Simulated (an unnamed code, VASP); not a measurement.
# One calculation of BN, two programs

```
B N
1.0
     2.39700    0.00000    0.00000
    -1.19850    2.07586    0.00000
     0.00000    0.00000   28.00000
B N
1 1
Direct
  0.33333 0.66667 0.50766
  0.66667 0.33333 0.49234
```

Alike in both runs: task single point; functional LDA; k mesh 12 × 12 × 1; occupations gaussian, width 0.02 eV; no spin polarisation.

|  | VASP | unnamed code |
| --- | --- | --- |
| version | VASP 6.6.1 | unnamed code |
| potentials or method | VASP PAW LDA potentials, release 64 (B, N), cutoff 520 eV | scalar-relativistic, plane waves, PAW |
| valence electrons in the cell | 8 | 8 |

|  | VASP | unnamed code | unnamed code less VASP |
| --- | --- | --- | --- |
| gap on the k mesh at the Fermi level (eV) | 2.34 | 2.34 | 0.000 |
| least direct gap on the mesh (eV) | 2.34 | 2.34 | 0.000 |
| rms of the force components (eV/Å) | 3.678 | 3.691 | +0.0134 |

LDA's correlation is that of Perdew and Zunger in VASP and of Perdew and Wang (1992) in the unnamed code. Atom by atom the forces differ by 0.013 eV/Å (rms over components).

Cost of the runs:

- unnamed code: 1.7 s of wall time on 1 thread of an Intel Xeon 6975P-C (Granite Rapids), started by `dft run input.yaml --threads 1 --pin off --max-ram 3072MiB --backend cpu --events-out ev --progress --plain --runs-dir out`.

Each time is that of a single run on a shared host, so it is rough. A run may also have computed things that aren't shown. The unnamed code was a development build.
